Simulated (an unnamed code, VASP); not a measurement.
**In3Sb in VASP and in the unnamed code**

INCAR

```
SYSTEM = In3Sb
PREC     = Accurate       ! precision mode
ENCUT    = 520            ! plane-wave cutoff, eV
EDIFF    = 1E-6           ! SCF threshold, eV
ISMEAR   = 1              ! smearing method
SIGMA    = 0.02           ! smearing width, eV
LREAL    = .FALSE.        ! projectors in reciprocal space
LASPH    = .TRUE.         ! aspherical terms in the spheres
NELM     = 100            ! most SCF steps
ALGO     = Fast           ! electronic algorithm
ISIF     = 2              ! what is computed and relaxed
LWAVE    = .FALSE.        ! write WAVECAR
LCHARG   = .FALSE.        ! write CHGCAR
GGA      = PS             ! functional
NBANDS   = 30             ! bands
```

The input KPOINTS:

```
Automatic mesh
0
G
  10 10 10
  0 0 0
```

File POSCAR:

```
In3Sb
1.0
    4.8369620000      0.0000000000      0.0000000000
    0.0000000000      4.8369620000      0.0000000000
    0.0000000000      0.0000000000      4.8369620000
In Sb
3 1
Direct
    0.5000000000      0.5000000000      0.0000000000
    0.5000000000      0.0000000000      0.5000000000
    0.0000000000      0.5000000000      0.5000000000
    0.0000000000      0.0000000000      0.0000000000
```

Input for the unnamed code:

```yaml
crystal:
  lattice:
    - [4.836962, 0.0, 0.0]
    - [0.0, 4.836962, 0.0]
    - [0.0, 0.0, 4.836962]
  atoms:
    - { symbol: In, position: [0.5, 0.5, 0.0] }
    - { symbol: In, position: [0.5, 0.0, 0.5] }
    - { symbol: In, position: [0.0, 0.5, 0.5] }
    - { symbol: Sb, position: [0.0, 0.0, 0.0] }
basis:
  ecutwfc: 420
kpoints:
  mp_grid: { grid: [10, 10, 10] }
hamiltonian:
  xc: pbesol
scf:
  occupations: { method: cold, width: 0.02 }
output:
  forces: true
  stress: true
  eigenvalues: true
```

Alike in both runs: task single point; functional PBEsol; k mesh 10 × 10 × 10; no spin polarisation.

|  | VASP | unnamed code |
| --- | --- | --- |
| version | VASP 6.6.1 | unnamed code |
| potentials or method | VASP PAW PBE potentials, release 64 (In_d, Sb) | scalar-relativistic, plane waves, PAW |
| plane-wave cutoff (eV) | 520 | 420 |
| occupations | methfessel-paxton of order 1, width 0.02 eV | cold, width 0.02 eV |
| valence electrons in the cell | 44 | 54 |

|  | VASP | unnamed code | unnamed code less VASP |
| --- | --- | --- | --- |
| gap on the k mesh at the Fermi level (eV) | none | none | - |
| pressure (GPa) | -2.7 | -2.6 | +0.03 |

VASP's potentials were made for PBE, not for PBEsol. A gap of «none» marks a metal or a gap that the smearing closes. VASP's potentials hold 44 valence electrons a cell and the unnamed code's 54, so a difference there can come from the potentials and not from the codes.

Spin-orbit coupling is off throughout.

How long it took:

|  | VASP | unnamed code |
| --- | --- | --- |
| wall time | not given | 11 s |
| run on | 1 core | 1 thread |
| processor | AMD EPYC 7R13 (Zen 3) | Intel Xeon at 2.7 GHz |
| launch command | `mpirun -np 1 vasp_std > vasp.out` | `dft run input.yaml --threads 1 --pin off --max-ram 2560MiB --backend cpu --events-out ev --progress --plain --runs-dir out` |

Each run was timed once on a host shared with other jobs, which can slow it. A time includes anything else that the run computed. The unnamed code was a development build.
